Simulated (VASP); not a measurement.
A run of VASP 6.6.1 is set up as follows.

INCAR

```
PREC     = Accurate       # precision mode
ENCUT    = 600            # plane-wave cutoff, eV
EDIFF    = 1E-6           # SCF threshold, eV
ISMEAR   = 0              # smearing method
SIGMA    = 0.02           # smearing width, eV
LREAL    = F              # projectors in reciprocal space
LASPH    = T              # aspherical terms in the spheres
NELM     = 120            # most SCF steps
ALGO     = Normal         # electronic algorithm
ISIF     = 2              # what is computed and relaxed
LWAVE    = F              # write WAVECAR
LCHARG   = F              # write CHGCAR
GGA      = PE             # functional
NBANDS   = 11             # bands
GGA_COMPAT= F
```

The input KPOINTS:

```
regular mesh
0
Gamma
  14 14 14
```

File POSCAR:

```
MgO
1.0
    0.0000000000      2.0610221769      2.0610221769
    2.0610221769      0.0000000000      2.0610221769
    2.0610221769      2.0610221769      0.0000000000
Mg O
1 1
Direct
    0.0000000000      0.0000000000      0.0000000000
    0.5000000000      0.5000000000      0.5000000000
```

Potentials or basis: VASP PAW PBE potentials, release 64 (Mg, O).

Launch:

```sh
$ cat potpaw_PBE.64/Mg/POTCAR potpaw_PBE.64/O/POTCAR > POTCAR
$ mpirun -np 1 vasp_std > vasp.out
```

Q: Predict the band gap on the k mesh.

A: 5.38 eV.

Q: Estimate the pressure.

A: 16.1 GPa.

Caveat: the cell stands under pressure. A k mesh can miss the band edges.

Cost: the PBE single point behind this (2 atoms in its input) needed 13 s (wall time) on one MPI rank of Intel Xeon 8481C. The host was shared with other jobs.
